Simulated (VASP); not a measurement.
# Ag8S (Imm2) in VASP: single point with PBE

Aim: the single point of Ag8S with PBE.

Everything below comes from runs of VASP 6.6.1. Logs are shortened: lines on timing, memory, paths and dates and some standing lists are left out, and cuts for length are marked.

### Step 1. The cell of the first run

It takes space group Imm2 (No. 44, orthorhombic). Conventional cell: a = 5.900 Å, b = 6.400 Å, c = 8.700 Å, α = 90.00°, β = 90.00°, γ = 90.00°. Ag (site symmetry m) has 12 Ag at 2.95 to 3.20 Å and 3 S at 3.53 to 3.63 Å within 3.9 Å. Ag (site symmetry m) has 12 Ag at 2.95 to 3.20 Å and 3 S at 3.58 to 3.69 Å within 3.9 Å. Ag (site symmetry m) has 1 S at 1.93 Å within 2.6 Å. Ag (site symmetry m) has 1 S at 1.83 Å within 2.4 Å. Within 2.4 Å of S (site symmetry mm2) lie 4 Ag at 1.83 to 1.93 Å.

### Step 2. Single point, PBE

INCAR

```
PREC = Accurate ; ENCUT = 500
EDIFF = 1E-6 ; ISMEAR = 0
SIGMA = 0.1 ; LREAL = False
LASPH = True ; NELM = 120
ALGO = Normal ; ISIF = 2
LWAVE = False ; LCHARG = False
GGA = PE ; NBANDS = 57
GGA_COMPAT = False
```

KPOINTS

```
Automatic mesh
0
Gamma
  4 4 4
```

POSCAR

```
Ag8S
1.0
   -2.9500000000      3.2000000000      4.3500000000
    2.9500000000     -3.2000000000      4.3500000000
    2.9500000000      3.2000000000     -4.3500000000
Ag S
8 1
Direct
    0.6250000000      0.3750000000      0.2500000000
    0.1250000000      0.3750000000      0.7500000000
    0.6250000000      0.8750000000      0.2500000000
    0.6250000000      0.3750000000      0.7500000000
    0.6250000000      0.8750000000      0.7500000000
    0.1250000000      0.8750000000      0.2500000000
    0.1250000000      0.8750000000      0.7500000000
    0.1250000000      0.3750000000      0.2500000000
    0.0000000000      0.0000000000      0.0000000000
```

Potentials or basis: VASP PAW PBE potentials, release 64 (Ag, S).

Run with:

```sh
cat potpaw_PBE.64/Ag/POTCAR potpaw_PBE.64/S/POTCAR > POTCAR
mpirun -np 1 vasp_std > vasp.out
```

OUTCAR:

```text
PREC = Accurate
   ENCUT = 500
   EDIFF = 1E-6
   ISMEAR = 0
   LREAL = False
   LASPH = True
   NELM = 120
   ISIF = 2
   GGA = PE

 ion  position               nearest neighbor table
   1  0.625  0.375  0.250-   5 2.95   5 2.95   3 3.08   7 3.08   8 3.08   4 3.08   3 3.08   4 3.08
                             8 3.08   7 3.08   2 3.20   2 3.20
   2  0.125  0.375  0.750-   6 2.95   6 2.95   3 3.08   7 3.08   8 3.08   8 3.08   7 3.08   4 3.08
                             4 3.08   3 3.08   1 3.20   1 3.20
   3  0.625  0.875  0.250-   4 2.95   4 2.95   1 3.08   5 3.08   6 3.08   5 3.08   1 3.08   2 3.08
                             6 3.08   2 3.08   7 3.20   7 3.20
   4  0.625  0.375  0.750-   3 2.95   3 2.95   1 3.08   5 3.08   6 3.08   1 3.08   5 3.08   2 3.08
                             2 3.08   6 3.08   8 3.20   8 3.20
   5  0.625  0.875  0.750-   9 1.93   1 2.95   1 2.95   7 3.08   8 3.08   3 3.08   3 3.08   4 3.08
                             4 3.08   7 3.08   8 3.08   6 3.20   6 3.20
   6  0.125  0.875  0.250-   9 1.93   2 2.95   2 2.95   7 3.08   8 3.08   3 3.08   7 3.08   8 3.08
                             4 3.08   3 3.08   4 3.08   5 3.20   5 3.20
   7  0.125  0.875  0.750-   9 1.83   8 2.95   8 2.95   6 3.08   1 3.08   2 3.08   6 3.08   2 3.08
                             5 3.08   5 3.08   1 3.08   3 3.20   3 3.20
   8  0.125  0.375  0.250-   9 1.83   7 2.95   7 2.95   6 3.08   1 3.08   2 3.08   2 3.08   6 3.08
                             5 3.08   1 3.08   5 3.08   4 3.20   4 3.20
   9  0.000  0.000  0.000-   7 1.83   8 1.83   5 1.93   6 1.93

  LATTYP: Found a body centered orthorhombic cell.
 ALAT       =     5.9000000000
 B/A-ratio  =     1.0847457627
 C/A-ratio  =     1.4745762712

  Lattice vectors:

 A1 = (  -2.9500000000,   3.2000000000,   4.3500000000)
 A2 = (   2.9500000000,  -3.2000000000,   4.3500000000)
 A3 = (   2.9500000000,   3.2000000000,  -4.3500000000)

Analysis of symmetry for initial positions (statically):
=====================================================================
 Subroutine PRICEL returns:
 Original cell was already a primitive cell.

 Routine SETGRP: Setting up the symmetry group for a
 body centered orthorhombic supercell.

 Subroutine GETGRP returns: Found  4 space group operations
 (whereof  4 operations were pure point group operations)
 out of a pool of  8 trial point group operations.

The static configuration has the point symmetry C_2v.

Analysis of symmetry for dynamics (positions and initial velocities):
=====================================================================
 Subroutine PRICEL returns:
 Original cell was already a primitive cell.

 Routine SETGRP: Setting up the symmetry group for a
 body centered orthorhombic supercell.
[... 124 lines left out ...]
   NUPDOWN=      -1.0000    fix difference up-down
   EMIN   =  10.00;   EMAX   =-10.00  energy-range for DOS
   EFERMI =   0.00;   METHOD = LEGACY
   ISMEAR =     0;   SIGMA  =   0.10  broadening in eV -4-tet -1-fermi 0-gaus
   EFERMI_NEDOS =   21; number of points for ismear=-14 and -15
   IALGO  =     38    algorithm
   IMIX   =      4    mixing-type and parameters
     AMIX     =   0.40;   BMIX     =  1.00
     AMIX_MAG =   1.60;   BMIX_MAG =  1.00
  volume/ion in A,a.u.               =      18.25       123.16
  Fermi-wavevector in a.u.,A,eV,Ry     =   1.359180  2.568478 25.135005  1.847371
  Thomas-Fermi vector in A             =   2.485950
   LORBIT       =      0    0 simple, 1 ext, 2 COOP (PROOUT), +10 PAW based schemes
   GGA     = PE    functional components
   LHFCALC =     F    Hartree Fock is set to
   AEXX    =    0.0000 exact exchange contribution
   IVDW    =     0    specifies the selected vdW correction
   LEPSILON=     F    determine dielectric tensor
   LRPA    =     F    only Hartree local field effects (RPA)
 non-spin polarized calculation
 Gauss-broadening in eV      SIGMA  =   0.10
  energy-cutoff  :      500.00
  volume of cell :      164.26
 maximum number of plane-waves:      4210
 NGX is ok and might be reduce to    48

 number of electron      93.9999999 magnetization

 Free energy of the ion-electron system (eV)
  ---------------------------------------------------
  ext. energy  EPLUGINS =         0.00000000
  ---------------------------------------------------
  free energy    TOTEN  =       -15.19411160 eV

  energy without entropy =      -15.18136137  energy(sigma->0) =      -15.18773649

 E-fermi :   7.7889     XC(G=0): -11.5234

 val. band max:        7.7668778331   @ k =   0.5000  -0.0000   0.0000
 cond. band min:       7.8249207703   @ k =   0.2500  -0.0000   0.0000
 fundamental gap:      0.0580429371
 Fermi energy:         7.7888729250

 k-point     1 :       0.0000    0.0000    0.0000
  band No.  band energies     occupation
      1      -9.4051      2.00000
      2      -2.0559      2.00000
      3      -2.0428      2.00000
      4      -2.0174      2.00000
      5       0.5906      2.00000
      6       0.7854      2.00000
[... 1069 lines left out ...]
     56      13.4925      0.00000
     57      14.2198      0.00000

------------------------ aborting loop because EDIFF is reached ----------------------------------------

  FORCE on cell =-STRESS in cart. coord.  units (eV):
  Direction    XX          YY          ZZ          XY          YZ          ZX
  --------------------------------------------------------------------------------------
  -------------------------------------------------------------------------------------
  Total       36.3071991     23.0400493     29.5392743      0.0000000      0.0000000      0.0000000
  in kB      354.1457923    224.7360500    288.1304529      0.0000000      0.0000000      0.0000000
  external PRESSURE =     289.0040984 kB  Pullay stress =       0.0000000 kB

 VOLUME and BASIS-vectors are now :
 -----------------------------------------------------------------------------
  energy-cutoff  :      500.00
  volume of cell :      164.26
      direct lattice vectors                 reciprocal lattice vectors
    -2.950000000  3.200000000  4.350000000     0.000000000  0.156250000  0.114942529
     2.950000000 -3.200000000  4.350000000     0.169491525  0.000000000  0.114942529
     2.950000000  3.200000000 -4.350000000     0.169491525  0.156250000  0.000000000

 POSITION                                       TOTAL-FORCE (eV/Angst)
 -----------------------------------------------------------------------------------
      0.00000      1.60000      3.26250         0.000000      0.045746     -0.061102
      2.95000      1.60000     -1.08750         0.000000     -0.045746     -0.061102
      1.47500     -0.00000      5.43750         0.071367      0.000000      0.033744
      1.47500      3.20000      1.08750        -0.071367      0.000000      0.033744
      2.95000      1.60000      3.26250        -0.000000     -8.647609     -5.888960
      2.95000     -1.60000      3.26250         0.000000      8.647609     -5.888960
      4.42500      0.00000      1.08750       -12.732025      0.000000      9.397916
      1.47500     -0.00000      1.08750        12.732025     -0.000000      9.397916
      0.00000      0.00000      0.00000         0.000000      0.000000     -6.963197
 -----------------------------------------------------------------------------------
    total drift:                               -0.000001     -0.000002      0.000134

  FREE ENERGIE OF THE ION-ELECTRON SYSTEM (eV)
  ---------------------------------------------------
  free  energy   TOTEN  =       -15.1941116009 eV

  energy  without entropy=      -15.1813613700  energy(sigma->0) =      -15.18773649
```

OSZICAR:

```text
N       E                     dE             d eps       ncg     rms          rms(c)
DAV:   1     0.661865145079E+03    0.66187E+03   -0.47094E+04  2052   0.156E+03
DAV:   2     0.657094856532E+01   -0.65529E+03   -0.62635E+03  2117   0.365E+02
DAV:   3    -0.183764935967E+02   -0.24947E+02   -0.24365E+02  2278   0.723E+01
DAV:   4    -0.187201171850E+02   -0.34362E+00   -0.34282E+00  2199   0.807E+00
DAV:   5    -0.187241930712E+02   -0.40759E-02   -0.40747E-02  2342   0.943E-01    0.341E+01
DAV:   6    -0.153213155551E+02    0.34029E+01   -0.13237E+01  2229   0.260E+01    0.215E+01
DAV:   7    -0.152556117180E+02    0.65704E-01   -0.14433E+00  2084   0.765E+00    0.920E+00
DAV:   8    -0.151998242432E+02    0.55787E-01   -0.16585E-01  2333   0.362E+00    0.235E+00
DAV:   9    -0.151943200416E+02    0.55042E-02   -0.22406E-02  2243   0.132E+00    0.461E-01
DAV:  10    -0.151941697575E+02    0.15028E-03   -0.45727E-03  2329   0.269E-01    0.181E-01
DAV:  11    -0.151941180949E+02    0.51663E-04   -0.41326E-04  2234   0.120E-01    0.141E-01
DAV:  12    -0.151941147519E+02    0.33430E-05   -0.10802E-04  2150   0.551E-02    0.475E-02
DAV:  13    -0.151941110537E+02    0.36982E-05   -0.22344E-05  2293   0.314E-02    0.181E-02
DAV:  14    -0.151941124602E+02   -0.14064E-05   -0.91730E-06  2239   0.183E-02    0.832E-03
DAV:  15    -0.151941116009E+02    0.85927E-06   -0.11038E-06  1123   0.710E-03
   1 F= -.15194112E+02 E0= -.15187736E+02  d E =-.127502E-01
```

stdout:

```text
POSCAR found type information on POSCAR AgS
 POSCAR found :  2 types and       9 ions
 scaLAPACK will be used
 LDA part: xc-table for (Slater+PW92), standard interpolation
 POSCAR, INCAR and KPOINTS ok, starting setup
 FFT: planning ... GRIDC
 FFT: planning ... GRID_SOFT
 FFT: planning ... GRID
 WAVECAR not read
 entering main loop
```

It took 3.2 min on 1 thread of Intel Xeon 8481C, shared host; peak memory 0.38 GiB.

Results:

| Property | Result |
| --- | --- |
| Free energy | -15.1941 eV |
| Pressure | 28.9 GPa |
| Largest force | 15.825 eV/Å |
| Band gap on the k mesh | zero (bands 47 and 48 overlap by 0.68 eV) |

Forces on the atoms (eV/Å):
```
Ag    0.000   0.046  -0.061
Ag    0.000  -0.046  -0.061
Ag    0.071   0.000   0.034
Ag   -0.071   0.000   0.034
Ag    0.000  -8.648  -5.889
Ag    0.000   8.648  -5.889
Ag  -12.732   0.000   9.398
Ag   12.732   0.000   9.398
S     0.000   0.000  -6.963
```

Caveat: the stress differs along the axes, from 22 to 35 GPa; forces of over 1 eV/Å act on the atoms, so gaps and moduli don't describe the material at rest.

The gap in the log of VASP goes by the Fermi energy; the results here count the filled bands.